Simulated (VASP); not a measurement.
# TlBr (Pm-3m) in VASP: elastic constants with LDA

Aim: the elastic constants of TlBr with LDA.

All numbers are computed with VASP 6.6.1; they aren't measurements. Logs are shortened: lines on timing, memory, paths and dates and some standing lists are left out, and cuts for length are marked.

## Step 1: The cell of the first run

The structure is cubic, space group Pm-3m (No. 221). Conventional cell: a = 3.778 Å, b = 3.778 Å, c = 3.778 Å, α = 90.00°, β = 90.00°, γ = 90.00°. Within 4.3 Å of Tl (site symmetry m-3m) lie 8 Br at 3.27 Å and 6 Tl at 3.78 Å. Within 4.3 Å of Br (site symmetry m-3m) lie 8 Tl at 3.27 Å and 6 Br at 3.78 Å.

## Step 2: Elastic constants, LDA

INCAR

```
PREC     = Accurate       # precision mode
ENCUT    = 500            # plane-wave cutoff, eV
EDIFF    = 1E-8           # SCF threshold, eV
ISMEAR   = 0              # smearing method
SIGMA    = 0.01           # smearing width, eV
LREAL    = F              # projectors in reciprocal space
LASPH    = T              # aspherical terms in the spheres
NELM     = 120            # most SCF steps
ALGO     = Normal         # electronic algorithm
ISIF     = 3              # what is computed and relaxed
LWAVE    = F              # write WAVECAR
LCHARG   = F              # write CHGCAR
GGA      = CA             # functional
NBANDS   = 17             # bands
IBRION   = 6              # ionic algorithm
NFREE    = 2            
POTIM    = 0.015          # step
NSW      = 1              # ionic steps
GGA_COMPAT= F
```

KPOINTS

```
regular mesh
0
Gamma
  8 8 8
```

POSCAR

```
TlBr
1.0
    3.7780000000      0.0000000000      0.0000000000
    0.0000000000      3.7780000000      0.0000000000
    0.0000000000      0.0000000000      3.7780000000
Tl Br
1 1
Direct
    0.0000000000      0.0000000000      0.0000000000
    0.5000000000      0.5000000000      0.5000000000
```

Potentials or basis: VASP PAW LDA potentials, release 64 (Tl_d, Br).

Run with:

```
$ cat potpaw_LDA.64/Tl_d/POTCAR potpaw_LDA.64/Br/POTCAR > POTCAR
$ mpirun -np 1 vasp_std > vasp.out
```

OUTCAR:

```text
PREC = Accurate
   ENCUT = 500
   EDIFF = 1E-8
   ISMEAR = 0
   LREAL = F
   LASPH = T
   NELM = 120
   ISIF = 3
   GGA = CA
   IBRION = 6
   NFREE = 2
   POTIM = 0.015
   NSW = 1

 ion  position               nearest neighbor table
   1  0.000  0.000  0.000-   2 3.27   2 3.27   2 3.27   2 3.27   2 3.27   2 3.27   2 3.27   2 3.27

   2  0.500  0.500  0.500-   1 3.27   1 3.27   1 3.27   1 3.27   1 3.27   1 3.27   1 3.27   1 3.27

  LATTYP: Found a simple cubic cell.
 ALAT       =     3.7780000000

  Lattice vectors:

 A1 = (   3.7780000000,   0.0000000000,   0.0000000000)
 A2 = (   0.0000000000,   3.7780000000,   0.0000000000)
 A3 = (   0.0000000000,   0.0000000000,   3.7780000000)

Analysis of symmetry for initial positions (statically):
=====================================================================
 Subroutine PRICEL returns:
 Original cell was already a primitive cell.

 Routine SETGRP: Setting up the symmetry group for a
 simple cubic supercell.

 Subroutine GETGRP returns: Found 48 space group operations
 (whereof 48 operations were pure point group operations)
 out of a pool of 48 trial point group operations.

The static configuration has the point symmetry O_h .

Analysis of symmetry for dynamics (positions and initial velocities):
=====================================================================
 Subroutine PRICEL returns:
 Original cell was already a primitive cell.

 Routine SETGRP: Setting up the symmetry group for a
 simple cubic supercell.

 Subroutine GETGRP returns: Found 48 space group operations
 (whereof 48 operations were pure point group operations)
 out of a pool of 48 trial point group operations.

The dynamic configuration has the point symmetry O_h .

 Subroutine INISYM returns: Found 48 space group operations
 (whereof 48 operations are pure point group operations),
 and found     1 'primitive' translations

----------------------------------------------------------------------------------------

                                     Primitive cell

  volume of cell :      53.9245

  direct lattice vectors                    reciprocal lattice vectors
     3.778000000  0.000000000  0.000000000     0.264690312  0.000000000  0.000000000
     0.000000000  3.778000000  0.000000000     0.000000000  0.264690312  0.000000000
     0.000000000  0.000000000  3.778000000     0.000000000  0.000000000  0.264690312

  length of vectors
     3.778000000  3.778000000  3.778000000     0.264690312  0.264690312  0.264690312

  position of ions in fractional coordinates (direct lattice)
     0.000000000  0.000000000  0.000000000
     0.500000000  0.500000000  0.500000000

  ion indices of the primitive-cell ions
   primitive index   ion index
                 1           1
                 2           2

----------------------------------------------------------------------------------------

 KPOINTS: regular mesh

Automatic generation of k-mesh.
 Grid dimensions read from file:
 generate k-points for:    8    8    8

 Generating k-lattice:

  Cartesian coordinates                     Fractional coordinates (reciprocal lattice)
     0.033086289  0.000000000  0.000000000     0.125000000  0.000000000  0.000000000
     0.000000000  0.033086289  0.000000000     0.000000000  0.125000000  0.000000000
     0.000000000  0.000000000  0.033086289     0.000000000  0.000000000  0.125000000

  Length of vectors
     0.033086289  0.033086289  0.033086289

  Shift w.r.t. Gamma in fractional coordinates (k-lattice)
     0.000000000  0.000000000  0.000000000

 Subroutine IBZKPT returns following result:
 ===========================================

 Found     35 irreducible k-points:

 Following reciprocal coordinates:
            Coordinates               Weight
[... 54 lines left out ...]
   NELECT =      20.0000    total number of electrons
   NUPDOWN=      -1.0000    fix difference up-down
   EMIN   =  10.00;   EMAX   =-10.00  energy-range for DOS
   EFERMI =   0.00;   METHOD = LEGACY
   ISMEAR =     0;   SIGMA  =   0.01  broadening in eV -4-tet -1-fermi 0-gaus
   EFERMI_NEDOS =   21; number of points for ismear=-14 and -15
   IALGO  =     38    algorithm
   IMIX   =      4    mixing-type and parameters
     AMIX     =   0.40;   BMIX     =  1.00
     AMIX_MAG =   1.60;   BMIX_MAG =  1.00
  volume/ion in A,a.u.               =      26.96       181.95
  Fermi-wavevector in a.u.,A,eV,Ry     =   1.176223  2.222739 18.823657  1.383500
  Thomas-Fermi vector in A             =   2.312590
   LORBIT       =      0    0 simple, 1 ext, 2 COOP (PROOUT), +10 PAW based schemes
   GGA     = CA    functional components
   LHFCALC =     F    Hartree Fock is set to
   AEXX    =    0.0000 exact exchange contribution
   IVDW    =     0    specifies the selected vdW correction
   LEPSILON=     F    determine dielectric tensor
   LRPA    =     F    only Hartree local field effects (RPA)
 finite differences with symmetry
 non-spin polarized calculation
 Gauss-broadening in eV      SIGMA  =   0.01
  energy-cutoff  :      500.00
  volume of cell :       53.92
 maximum number of plane-waves:      1406
 NGX is ok and might be reduce to    28
   NGX = 13   NGY = 13   NGZ = 13

--------------------------------------- Ionic step        1  -------------------------------------------

 number of electron      20.0000000 magnetization

 Free energy of the ion-electron system (eV)
  ---------------------------------------------------
  ext. energy  EPLUGINS =         0.00000000
  ---------------------------------------------------
  free energy    TOTEN  =        -6.54035289 eV

  energy without entropy =       -6.54035289  energy(sigma->0) =       -6.54035289

------------------------ aborting loop because EDIFF is reached ----------------------------------------

  FORCE on cell =-STRESS in cart. coord.  units (eV):
  Direction    XX          YY          ZZ          XY          YZ          ZX
  --------------------------------------------------------------------------------------
  -------------------------------------------------------------------------------------
  Total        0.6434368      0.6434368      0.6434368      0.0000000      0.0000000      0.0000000
  in kB       19.1174774     19.1174774     19.1174774      0.0000000      0.0000000      0.0000000
  external PRESSURE =      19.1174774 kB  Pullay stress =       0.0000000 kB
[... 89 lines left out ...]
  FREE ENERGIE OF THE ION-ELECTRON SYSTEM (eV)
  ---------------------------------------------------
  free  energy   TOTEN  =        -6.5283730311 eV

  energy  without entropy=       -6.5283730311  energy(sigma->0) =       -6.52837303

[... ionic steps 4 to 14 ...]

--------------------------------------- Ionic step       15  -------------------------------------------

 number of electron      19.9999998 magnetization

------------------------ aborting loop because EDIFF is reached ----------------------------------------
[... 67 lines left out ...]
--------------------------------------- Ionic step       17  -------------------------------------------

 number of electron      20.0000001 magnetization

 Free energy of the ion-electron system (eV)
  ---------------------------------------------------
  ext. energy  EPLUGINS =         0.00000000
  ---------------------------------------------------
  free energy    TOTEN  =        -6.54026421 eV

  energy without entropy =       -6.54026421  energy(sigma->0) =       -6.54026421

 E-fermi :   4.1669     XC(G=0): -10.1110

 val. band max:        4.1261589722   @ k =   0.0000   0.5000   0.0000
 cond. band min:       5.3154867129   @ k =   0.5000   0.0000   0.0000
 fundamental gap:      1.1893277406
 Fermi energy:         4.1669317967

 k-point     1 :       0.0000    0.0000    0.0000
  band No.  band energies     occupation
      1     -10.7096      2.00000
      2      -6.4329      2.00000
      3      -6.4328      2.00000
      4      -6.1507      2.00000
      5      -6.1507      2.00000
      6      -6.1507      2.00000
[... 457 lines left out ...]
      4      -6.2405      2.00000
      5      -6.1673      2.00000
      6      -6.0822      2.00000
[... 9 lines left out ...]
     16      15.0277      0.00000
     17      17.4805      0.00000

 [... further k-points ...]
[... 5 lines left out ...]
  --------------------------------------------------------------------------------------
  -------------------------------------------------------------------------------------
  Total        0.6439491      0.6442127      0.6442127      0.0000000      0.0000000      0.0000000
  in kB       19.1326999     19.1405330     19.1405330      0.0000000      0.0000000      0.0000000
  external PRESSURE =      19.1379219 kB  Pullay stress =       0.0000000 kB
[... 17 lines left out ...]
  FREE ENERGIE OF THE ION-ELECTRON SYSTEM (eV)
  ---------------------------------------------------
  free  energy   TOTEN  =        -6.5402642067 eV

  energy  without entropy=       -6.5402642067  energy(sigma->0) =       -6.54026421

 INTERNAL STRAIN TENSORS FROM STRAINED CELLS
 ============================================

 INTERNAL STRAIN TENSOR FOR ION    1 for displacements in x,y,z  (eV/Angst):
          X           Y           Z          XY          YZ          ZX
  --------------------------------------------------------------------------------
  x     0.00000     0.00000     0.00000     0.00000     0.00000     0.00000
  y     0.00000     0.00000     0.00000     0.00000     0.00000     0.00000
  z     0.00000     0.00000     0.00000     0.00000     0.00000     0.00000

 INTERNAL STRAIN TENSORS FROM DISPLACED ATOMS
 ============================================

 INTERNAL STRAIN TENSOR FOR ION    1 for displacements in x,y,z  (eV/Angst):
          X           Y           Z          XY          YZ          ZX
  --------------------------------------------------------------------------------
  x     0.00000     0.00000     0.00000     0.00000     0.00000     0.00000
  y     0.00000     0.00000     0.00000     0.00000     0.00000     0.00000
  z     0.00000     0.00000     0.00000     0.00000     0.00000     0.00000

 INTERNAL STRAIN TENSOR FOR ION    2 for displacements in x,y,z  (eV/Angst):
          X           Y           Z          XY          YZ          ZX
  --------------------------------------------------------------------------------
  x     0.00000     0.00000     0.00000     0.00000     0.00000     0.00000
  y     0.00000     0.00000     0.00000     0.00000     0.00000     0.00000
  z     0.00000     0.00000     0.00000     0.00000     0.00000     0.00000

 Eigenvectors and eigenvalues of the dynamical matrix
 ----------------------------------------------------

   1 f  =    1.840184 THz    11.562216 2PiTHz   61.381925 cm-1     7.610385 meV
             X         Y         Z           dx          dy          dz
      0.000000  0.000000  0.000000     0.000000   -0.532401   -0.000000
      1.889000  1.889000  1.889000     0.000000    0.846492    0.000000
[... 21 lines left out ...]
   6 f/i=    0.004865 THz     0.030566 2PiTHz    0.162268 cm-1     0.020119 meV
             X         Y         Z           dx          dy          dz
      0.000000  0.000000  0.000000    -0.846492   -0.000000   -0.000000
      1.889000  1.889000  1.889000    -0.532401   -0.000000    0.000000

--------------------------------------------------------------------------------------------------------

 ELASTIC MODULI CONTR FROM IONIC RELAXATION (kBar)
 Direction    XX          YY          ZZ          XY          YZ          ZX
 --------------------------------------------------------------------------------
 XX           0.0000      0.0000      0.0000      0.0000      0.0000      0.0000
 YY           0.0000      0.0000      0.0000      0.0000      0.0000      0.0000
 ZZ           0.0000      0.0000      0.0000      0.0000      0.0000      0.0000
 XY           0.0000      0.0000      0.0000      0.0000      0.0000      0.0000
 YZ           0.0000      0.0000      0.0000      0.0000      0.0000      0.0000
 ZX           0.0000      0.0000      0.0000      0.0000      0.0000      0.0000
 --------------------------------------------------------------------------------

 TOTAL ELASTIC MODULI (kBar)
 Direction    XX          YY          ZZ          XY          YZ          ZX
 --------------------------------------------------------------------------------
 XX         579.6969    325.9241    325.9241     -0.0000      0.0000     -0.0000
 YY         325.9241    579.6969    325.9241     -0.0000     -0.0000      0.0000
 ZZ         325.9241    325.9241    579.6969      0.0000      0.0000      0.0000
 XY          -0.0000     -0.0000      0.0000    186.8330      0.0000      0.0000
 YZ           0.0000     -0.0000      0.0000      0.0000    186.8330      0.0000
 ZX          -0.0000      0.0000      0.0000      0.0000      0.0000    186.8330
 --------------------------------------------------------------------------------
```

Run time: 6.2 min. Hardware: 1 thread of Intel Xeon Platinum 8488C (Sapphire Rapids), shared host; peak memory 0.34 GiB.

Results:

```
Elastic constants C11, C12, C44                         : 60, 35, 19 GPa
Voigt bulk modulus                                      : 43 GPa
Highest phonon frequency at Γ, LO-TO splitting left out : 61 cm⁻¹
```

Phonon frequencies in cm⁻¹ (negative: imaginary):
```
              q point     frequencies
(0.000, 0.000, 0.000)  0 0 0 61 61 61
```

Elastic tensor in Voigt notation (GPa, in the Cartesian axes of the cell as first typed):
```
60 35 35  0  0  0
35 60 35  0  0  0
35 35 60  0  0  0
 0  0  0 19  0  0
 0  0  0  0 19  0
 0  0  0  0  0 19
```

Clamped-ion elastic tensor (GPa):
```
60 35 35  0  0  0
35 60 35  0  0  0
35 35 60  0  0  0
 0  0  0 19  0  0
 0  0  0  0 19  0
 0  0  0  0  0 19
```

Pressure term: the cell is under a pressure of 1.9 GPa, the mean of the first three numbers on the first "in kB" line of OUTCAR. VASP's IBRION = 6 tables leave the pressure out of the nine constants of the upper-left block (C11, C12, …, C33). This is a convention, and it matters only for a stressed cell: the moduli and the test of stability need the slopes of stress against strain, which include it. So 1.9 GPa was added to those nine, and the others, such as C44, are unchanged. That makes C11 60 GPa in place of 58, and the Voigt bulk modulus 43 GPa in place of 41. The table in the OUTCAR excerpt is as VASP printed it.

Caveat: the cell is under stress, which shifts elastic constants; spin-orbit coupling is left out, which moves the levels of the heavy elements.
